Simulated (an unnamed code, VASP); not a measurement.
# One calculation of Ga18HN18, two programs

```
Ga N H
1.0
     9.56700    0.00000    0.00000
     0.00000   10.37000    0.00000
     0.00000    0.00000   21.94410
Ga N H
36 36 2
Direct
  0.16667 0.00000 0.11393
  0.00000 0.25000 0.15588
  0.99979 0.00562 0.24148
  0.16644 0.25799 0.28097
  0.16313 0.00297 0.36798
  0.00033 0.27144 0.39697
  0.16667 0.50000 0.11393
  0.00000 0.75000 0.15588
  0.99989 0.50719 0.24143
  0.16904 0.75528 0.28302
  0.16609 0.50735 0.37080
  0.00160 0.76980 0.39706
  0.50000 0.00000 0.11393
  0.33333 0.25000 0.15588
  0.33333 0.00671 0.24073
  0.50023 0.25798 0.28097
  0.50356 0.00297 0.36799
  0.33334 0.27314 0.39555
  0.50000 0.50000 0.11393
  0.33333 0.75000 0.15588
  0.33333 0.50664 0.24140
  0.49763 0.75530 0.28301
  0.50056 0.50734 0.37079
  0.33335 0.75095 0.41655
  0.83333 0.00000 0.11393
  0.66667 0.25000 0.15588
  0.66688 0.00562 0.24148
  0.83334 0.25715 0.28124
  0.83333 0.00386 0.37174
  0.66634 0.27151 0.39697
  0.83333 0.50000 0.11393
  0.66667 0.75000 0.15588
  0.66678 0.50719 0.24144
  0.83333 0.75660 0.28132
  0.83335 0.50453 0.37105
  0.66509 0.76974 0.39706
  0.16667 0.18850 0.11393
  0.00000 0.43850 0.15588
  0.00007 0.19284 0.24274
  0.16646 0.44508 0.28199
  0.16704 0.19076 0.36859
  0.00032 0.44539 0.40810
  0.16667 0.68850 0.11393
  0.00000 0.93850 0.15588
  0.00085 0.69423 0.24291
  0.16793 0.94395 0.28197
  0.16965 0.69486 0.36872
  0.00096 0.94483 0.40869
  0.50000 0.18850 0.11393
  0.33333 0.43850 0.15588
  0.33333 0.19359 0.24270
  0.50021 0.44507 0.28198
  0.49965 0.19078 0.36860
  0.33334 0.44617 0.40708
  0.50000 0.68850 0.11393
  0.33333 0.93850 0.15588
  0.33333 0.69333 0.24220
  0.49875 0.94397 0.28197
  0.49702 0.69485 0.36871
  0.33335 0.94193 0.40692
  0.83333 0.18850 0.11393
  0.66667 0.43850 0.15588
  0.66660 0.19284 0.24274
  0.83333 0.44466 0.28204
  0.83332 0.19169 0.36878
  0.66636 0.44547 0.40811
  0.83333 0.68850 0.11393
  0.66667 0.93850 0.15588
  0.66582 0.69423 0.24291
  0.83333 0.94451 0.28261
  0.83336 0.69226 0.36886
  0.66572 0.94476 0.40868
  0.33329 0.71368 0.48542
  0.33334 0.97676 0.45063
```

Alike in both runs: task single point; functional PBE; k mesh 1 × 1 × 1; occupations gaussian, width 0.03 eV; no spin polarisation.

```csv
,VASP,unnamed code
version,VASP 6.6.1,unnamed code
potentials or method,"VASP PAW PBE potentials, release 64 (Ga_d, N, H)","scalar-relativistic, plane waves, PAW"
plane-wave cutoff (eV),520,420
valence electrons in the cell,650,650
```

```tsv
	VASP	unnamed code	unnamed code less VASP
rms of the force components (eV/Å)	0.510	0.511	+0.0009
```

With one functional, cell and mesh, what is left measures potentials, basis and numerics.

Run times:

- unnamed code: 6 s of wall time on 1 NVIDIA H100 GPU, with 4 threads of an AMD EPYC 7R13 (Zen 3).

Each run was timed once on a shared host, so it is rough. A time includes anything else that the run computed. The unnamed code was a development build.
